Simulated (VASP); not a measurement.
# Zn16SeO15 (a cell with a defect) in VASP: electric field gradients with PBE

Aim: the electric field gradients of Zn16SeO15 (a cell with a defect) with PBE.

Program: VASP 6.6.1. These are calculated values, not measurements. Logs are shortened: lines on timing, memory, paths and dates and some standing lists are left out, and cuts for length are marked.

**1. The cell of the first run**

The cell holds a defect, 32 atoms: a = 6.499 Å, b = 6.499 Å, c = 10.411 Å, α = 90.00°, β = 90.00°, γ = 120.00°.

**2. Electric field gradients, PBE**

The input, INCAR:

```
  PREC = Accurate
  ENCUT = 520
  EDIFF = 1E-8
  ISMEAR = -1
  SIGMA = 0.01
  LREAL = Auto
  LASPH = True
  NELM = 60
  ALGO = Normal
  ISIF = 2
  LWAVE = False
  LCHARG = False
  GGA = PE
  LEFG = True
  NBANDS = 166
  LUSENCCL = False
```

The input, KPOINTS:

```
regular mesh
0
Gamma
  3 3 2
```

The input, POSCAR:

```
Zn16SeO15
1.0
    6.4986160000      0.0000000000      0.0000000000
   -3.2493080000      5.6279665454      0.0000000000
    0.0000000000      0.0000000000     10.4114180000
Zn Se O
16 1 15
Direct
    0.1666666666      0.3333333334      0.2500000000
    0.1666666666      0.3333333334      0.7500000000
    0.1666666666      0.8333333334      0.2500000000
    0.1666666666      0.8333333334      0.7500000000
    0.6666666666      0.3333333334      0.2500000000
    0.6666666666      0.3333333334      0.7500000000
    0.6666666666      0.8333333334      0.2500000000
    0.6666666666      0.8333333334      0.7500000000
    0.3333333334      0.1666666666      0.0000000000
    0.3333333334      0.1666666666      0.5000000000
    0.3333333334      0.6666666666      0.0000000000
    0.3333333334      0.6666666666      0.5000000000
    0.8333333334      0.1666666666      0.0000000000
    0.8333333334      0.1666666666      0.5000000000
    0.8333333334      0.6666666666      0.0000000000
    0.8333333334      0.6666666666      0.5000000000
    0.3333333334      0.1666666666      0.1895050000
    0.3333333334      0.1666666666      0.6895050000
    0.3333333334      0.6666666666      0.1895050000
    0.3333333334      0.6666666666      0.6895050000
    0.8333333334      0.1666666666      0.1895050000
    0.8333333334      0.1666666666      0.6895050000
    0.8333333334      0.6666666666      0.1895050000
    0.8333333334      0.6666666666      0.6895050000
    0.1666666666      0.3333333334      0.4395050000
    0.1666666666      0.3333333334      0.9395050000
    0.1666666666      0.8333333334      0.4395050000
    0.1666666666      0.8333333334      0.9395050000
    0.6666666666      0.3333333334      0.4395050000
    0.6666666666      0.3333333334      0.9395050000
    0.6666666666      0.8333333334      0.4395050000
    0.6666666666      0.8333333334      0.9395050000
```

Potentials or basis: VASP PAW PBE potentials, release 64 (Zn, Se, O).

Launch:

```bash
$ cat potpaw_PBE.64/Zn/POTCAR potpaw_PBE.64/Se/POTCAR potpaw_PBE.64/O/POTCAR > POTCAR
$ mpirun -np 1 vasp_std > vasp.out
```

OUTCAR:

```text
PREC = Accurate
   ENCUT = 520
   EDIFF = 1E-8
   ISMEAR = -1
   LREAL = Auto
   LASPH = True
   NELM = 60
   ISIF = 2
   GGA = PE

 ion  position               nearest neighbor table
   1  0.167  0.333  0.250-  25 1.97  19 1.98  21 1.98  17 1.98
   2  0.167  0.333  0.750-  26 1.97  20 1.98  22 1.98  18 1.98
   3  0.167  0.833  0.250-  27 1.97  17 1.98  23 1.98  19 1.98
   4  0.167  0.833  0.750-  28 1.97  18 1.98  24 1.98  20 1.98
   5  0.667  0.333  0.250-  29 1.97  23 1.98  17 1.98  21 1.98
   6  0.667  0.333  0.750-  30 1.97  24 1.98  18 1.98  22 1.98
[... 24 lines left out ...]
  31  0.667  0.833  0.440-   7 1.97  14 1.98  12 1.98  16 1.98
  32  0.667  0.833  0.940-   8 1.97  13 1.98  11 1.98  15 1.98

  LATTYP: Found a hexagonal cell.
 ALAT       =     6.4986160000
 C/A-ratio  =     1.6020977390

  Lattice vectors:

 A1 = (   6.4986160000,   0.0000000000,   0.0000000000)
 A2 = (  -3.2493080000,   5.6279665454,   0.0000000000)
 A3 = (   0.0000000000,   0.0000000000,  10.4114180000)

Analysis of symmetry for initial positions (statically):
=====================================================================
 Subroutine PRICEL returns:
 Original cell was already a primitive cell.

 Routine SETGRP: Setting up the symmetry group for a
 hexagonal supercell.

 Subroutine GETGRP returns: Found  6 space group operations
 (whereof  2 operations were pure point group operations)
 out of a pool of 24 trial point group operations.

The static configuration has the point symmetry C_1h.
 The point group associated with its full space group is C_3v.

Analysis of symmetry for dynamics (positions and initial velocities):
=====================================================================
 Subroutine PRICEL returns:
 Original cell was already a primitive cell.

 Routine SETGRP: Setting up the symmetry group for a
 hexagonal supercell.

 Subroutine GETGRP returns: Found  6 space group operations
 (whereof  2 operations were pure point group operations)
 out of a pool of 24 trial point group operations.

The dynamic configuration has the point symmetry C_1h.
 The point group associated with its full space group is C_3v.

 Subroutine INISYM returns: Found  6 space group operations
 (whereof  2 operations are pure point group operations),
 and found     1 'primitive' translations

----------------------------------------------------------------------------------------

                                     Primitive cell

  volume of cell :     380.7871

  direct lattice vectors                    reciprocal lattice vectors
     6.498616000  0.000000000  0.000000000     0.153878918  0.088842035 -0.000000000
    -3.249308000  5.627966545  0.000000000     0.000000000  0.177684070  0.000000000
     0.000000000  0.000000000 10.411418000     0.000000000 -0.000000000  0.096048396

  length of vectors
     6.498616000  6.498616000 10.411418000     0.177684070  0.177684070  0.096048396

  position of ions in fractional coordinates (direct lattice)
     0.166666667  0.333333333  0.250000000
     0.166666667  0.333333333  0.750000000
     0.166666667  0.833333333  0.250000000
     0.166666667  0.833333333  0.750000000
     0.666666667  0.333333333  0.250000000
     0.666666667  0.333333333  0.750000000
[... 24 lines left out ...]
     0.666666667  0.833333333  0.439505000
     0.666666667  0.833333333  0.939505000

  ion indices of the primitive-cell ions
   primitive index   ion index
                 1           1
                 2           2
                 3           3
                 4           4
                 5           5
                 6           6
[... 24 lines left out ...]
                31          31
[... 52 lines left out ...]
   ENCUT  =  520.0 eV  38.22 Ry    6.18 a.u.  12.08 12.08 19.36*2*pi/ulx,y,z
   NELM   =     60;   NELMIN=  2; NELMDL= -5     # of ELM steps
   EDIFF  = 0.1E-07   stopping-criterion for ELM
   LREAL  =      T    real-space projection
   EDIFFG = 0.1E-06   stopping-criterion for IOM
   NSW    =      0    number of steps for IOM
   IBRION =     -1    ionic relax: 0-MD 1-quasi-New 2-CG
   NFREE  =      0    steps in history (QN), initial steepest desc. (CG)
   ISIF   =      2    stress and relaxation
   ISYM   =      2    0-nonsym 1-usesym 2-fastsym
   POTIM  = 0.5000    time-step for ionic-motion
   TEBEG  =    0.0;   TEEND  =   0.0 temperature during run
   PSTRESS=    0.0 pullay stress
   NELECT =     288.0000    total number of electrons
   NUPDOWN=      -1.0000    fix difference up-down
   EMIN   =  10.00;   EMAX   =-10.00  energy-range for DOS
   EFERMI =   0.00;   METHOD = LEGACY
   ISMEAR =    -1;   SIGMA  =   0.01  broadening in eV -4-tet -1-fermi 0-gaus
   EFERMI_NEDOS =   21; number of points for ismear=-14 and -15
   IALGO  =     38    algorithm
   IMIX   =      4    mixing-type and parameters
     AMIX     =   0.40;   BMIX     =  1.00
     AMIX_MAG =   1.60;   BMIX_MAG =  1.00
  volume/ion in A,a.u.               =      11.90        80.30
  Fermi-wavevector in a.u.,A,eV,Ry     =   1.491574  2.818667 30.270160  2.224794
  Thomas-Fermi vector in A             =   2.604212
   LORBIT       =      0    0 simple, 1 ext, 2 COOP (PROOUT), +10 PAW based schemes
   GGA     = PE    functional components
   LHFCALC =     F    Hartree Fock is set to
   AEXX    =    0.0000 exact exchange contribution
   IVDW    =     0    specifies the selected vdW correction
   LEPSILON=     F    determine dielectric tensor
   LRPA    =     F    only Hartree local field effects (RPA)
 non-spin polarized calculation
  energy-cutoff  :      520.00
  volume of cell :      380.79
 maximum number of plane-waves:     10266
   NGX = 25   NGY = 25   NGZ = 39

 number of electron     288.0000130 magnetization

 Free energy of the ion-electron system (eV)
  ---------------------------------------------------
  ext. energy  EPLUGINS =         0.00000000
  ---------------------------------------------------
  free energy    TOTEN  =      -133.70445144 eV

  energy without entropy =     -133.70445144  energy(sigma->0) =     -133.70445144

 E-fermi :   2.0614     XC(G=0): -11.0275

 val. band max:        1.7810548682   @ k =   0.0000   0.0000   0.0000
 cond. band min:       2.6349109142   @ k =   0.0000   0.0000   0.0000
 fundamental gap:      0.8538560460
 Fermi energy:         2.0614434010

 k-point     1 :       0.0000    0.0000    0.0000
  band No.  band energies     occupation
      1     -16.4825      2.00000
      2     -16.1448      2.00000
      3     -16.1072      2.00000
      4     -15.8176      2.00000
      5     -15.8176      2.00000
      6     -15.7789      2.00000
[... 943 lines left out ...]
    155       8.2929      0.00000
    156       8.7324      0.00000
 [bands above 156 left out]

------------------------ aborting loop because EDIFF is reached ----------------------------------------

  FORCE on cell =-STRESS in cart. coord.  units (eV):
  Direction    XX          YY          ZZ          XY          YZ          ZX
  --------------------------------------------------------------------------------------
  -------------------------------------------------------------------------------------
  Total       36.4242733     36.4242733     41.2653983      0.0000000      0.0000000     -0.0000000
  in kB      153.2566094    153.2566094    173.6258393      0.0000000      0.0000000     -0.0000000
  external PRESSURE =     160.0463527 kB  Pullay stress =       0.0000000 kB

 VOLUME and BASIS-vectors are now :
 -----------------------------------------------------------------------------
  energy-cutoff  :      520.00
  volume of cell :      380.79
      direct lattice vectors                 reciprocal lattice vectors
     6.498616000  0.000000000  0.000000000     0.153878918  0.088842035 -0.000000000
    -3.249308000  5.627966545  0.000000000     0.000000000  0.177684070  0.000000000
     0.000000000  0.000000000 10.411418000     0.000000000 -0.000000000  0.096048396

 POSITION                                       TOTAL-FORCE (eV/Angst)
 -----------------------------------------------------------------------------------
     -0.00000      1.87599      2.60285        -5.772660      3.332847      2.184828
     -0.00000      1.87599      7.80856        -0.042624      0.024609     -0.077894
     -1.62465      4.68997      2.60285        -0.000000     -6.665694      2.184828
     -1.62465      4.68997      7.80856        -0.000000     -0.049217     -0.077894
      3.24931      1.87599      2.60285         5.772660      3.332847      2.184828
      3.24931      1.87599      7.80856         0.042624      0.024609     -0.077894
[... 24 lines left out ...]
      1.62465      4.68997      4.57587        -0.000000      0.000000      0.041603
      1.62465      4.68997      9.78158        -0.000000      0.000000      0.120353
 -----------------------------------------------------------------------------------
    total drift:                                0.000010     -0.000008     -0.114420

  FREE ENERGIE OF THE ION-ELECTRON SYSTEM (eV)
  ---------------------------------------------------
  free  energy   TOTEN  =      -133.7044514437 eV

  energy  without entropy=     -133.7044514437  energy(sigma->0) =     -133.70445144

 Electric field gradients (V/A^2)
---------------------------------------------------------------------
 ion       V_xx      V_yy      V_zz      V_xy      V_xz      V_yz
---------------------------------------------------------------------
   1     -40.292    11.568    28.724    44.912    30.810   -17.788
   2       0.122    -0.040    -0.082    -0.140     0.420    -0.242
   3      37.499   -66.223    28.724    -0.001     0.000    35.576
   4      -0.119     0.201    -0.082    -0.001    -0.000     0.485
   5     -40.292    11.568    28.724   -44.914   -30.810   -17.788
   6       0.122    -0.040    -0.082     0.138    -0.420    -0.242
[... 24 lines left out ...]
  31       0.900     0.896    -1.796    -0.004     0.000    -0.000
  32       1.044     1.040    -2.084    -0.004     0.000    -0.000
---------------------------------------------------------------------

 Electric field gradients after diagonalization (V/A^2)
 (convention: |V_zz| > |V_xx| > |V_yy|)
----------------------------------------------------------------------
 ion       V_xx      V_yy      V_zz     asymmetry (V_yy - V_xx)/ V_zz
----------------------------------------------------------------------
   1      40.575    37.498   -78.073       0.039
   2      -0.445    -0.121     0.566       0.573
   3      40.575    37.499   -78.074       0.039
   4      -0.446    -0.119     0.564       0.579
   5      40.575    37.499   -78.074       0.039
   6      -0.446    -0.119     0.564       0.579
[... 24 lines left out ...]
  31       0.902     0.894    -1.796       0.005
  32       1.046     1.038    -2.084       0.004
----------------------------------------------------------------------

           NMR quadrupolar parameters

 Cq : quadrupolar parameter    Cq=e*Q*V_zz/h
 eta: asymmetry parameters     (V_yy - V_xx)/ V_zz
 Q  : nuclear electric quadrupole moment in mb (millibarn)
----------------------------------------------------------------------
 ion       Cq(MHz)       eta       Q (mb)
----------------------------------------------------------------------
   1      -0.189       0.039       1.000
   2       0.001       0.573       1.000
   3      -0.189       0.039       1.000
   4       0.001       0.579       1.000
   5      -0.189       0.039       1.000
   6       0.001       0.579       1.000
[... 24 lines left out ...]
  31      -0.004       0.005       1.000
  32      -0.005       0.004       1.000
----------------------------------------------------------------------
```

Run time: 5.3 min. Hardware: 1 × NVIDIA H100 80GB with 1 thread of AMD EPYC 7R13 (Zen 3), shared host; peak memory 1.5 GiB.

What came out:

- Free energy: -133.7045 eV
- Pressure: 16.0 GPa
- Largest force: 7.323 eV/Å
- Band gap on the k mesh: 0.85 eV
- Largest electric field gradient by atom: Zn -78.1, +0.6, -0.5, +1.5, -78.0, +1.4, +1.2, +1.3 (each value once); Se +3.7; O -1.0, -14.6, -2.1, -9.1, -10.3, -1.8 (each value once) V/Å²

Forces on the atoms (eV/Å):
```
Zn  -5.773  3.333  2.185
Zn  -0.043  0.025 -0.078
Zn   0.000 -6.666  2.185
Zn   0.000 -0.049 -0.078
Zn   5.773  3.333  2.185
Zn   0.043  0.025 -0.078
Zn   0.000  0.000 -0.039
Zn   0.000  0.000 -0.106
Zn   0.000  0.000 -7.323
Zn   0.000  0.000  0.105
Zn  -0.020 -0.012 -0.114
Zn  -0.012 -0.007 -0.020
Zn   0.000  0.024 -0.114
Zn   0.000  0.014 -0.020
Zn   0.020 -0.012 -0.114
Zn   0.012 -0.007 -0.020
Se   0.000  0.000  0.486
O    0.000  0.000  0.055
O   -0.133 -0.077  0.165
O    0.019  0.011  0.067
O    0.000  0.154  0.165
O    0.000 -0.022  0.067
O    0.133 -0.077  0.165
O   -0.019  0.011  0.067
O   -0.202  0.117  0.284
O   -0.109  0.063 -0.270
O    0.000 -0.233  0.284
O    0.000 -0.125 -0.270
O    0.202  0.117  0.284
O    0.109  0.063 -0.270
O    0.000  0.000  0.042
O    0.000  0.000  0.120
```

Stress tensor (GPa, compression positive):
```
15.33  0.00  0.00
 0.00 15.33  0.00
 0.00  0.00 17.36
```

Electric field gradients, principal values (V/Å²):
```csv
atom,least,middle,greatest (by size)
1 Zn,37.498,40.575,-78.073
2 Zn,-0.121,-0.445,0.566
3 Zn,37.499,40.575,-78.074
4 Zn,-0.119,-0.446,0.564
5 Zn,37.499,40.575,-78.074
6 Zn,-0.119,-0.446,0.564
7 Zn,0.241,0.244,-0.485
8 Zn,-0.763,-0.766,1.529
9 Zn,39.009,39.011,-78.020
10 Zn,-0.698,-0.701,1.399
11 Zn,-0.187,-1.039,1.226
12 Zn,-0.602,-0.661,1.263
13 Zn,-0.187,-1.039,1.226
14 Zn,-0.602,-0.661,1.263
15 Zn,-0.189,-1.037,1.226
16 Zn,-0.604,-0.659,1.263
17 Se,-1.864,-1.866,3.731
18 O,0.473,0.481,-0.954
19 O,4.080,10.485,-14.565
20 O,1.055,1.082,-2.136
21 O,4.080,10.485,-14.565
22 O,1.055,1.082,-2.136
23 O,4.081,10.491,-14.572
24 O,1.049,1.087,-2.136
25 O,3.295,5.764,-9.059
26 O,4.664,5.678,-10.343
27 O,3.302,5.760,-9.062
28 O,4.671,5.673,-10.344
29 O,3.302,5.760,-9.062
30 O,4.671,5.673,-10.344
31 O,0.894,0.902,-1.796
32 O,1.038,1.046,-2.084
```

Caveat: without QUAD_EFG the Cq values of the log hold for a quadrupole moment of 1 mb, not for the nuclei.
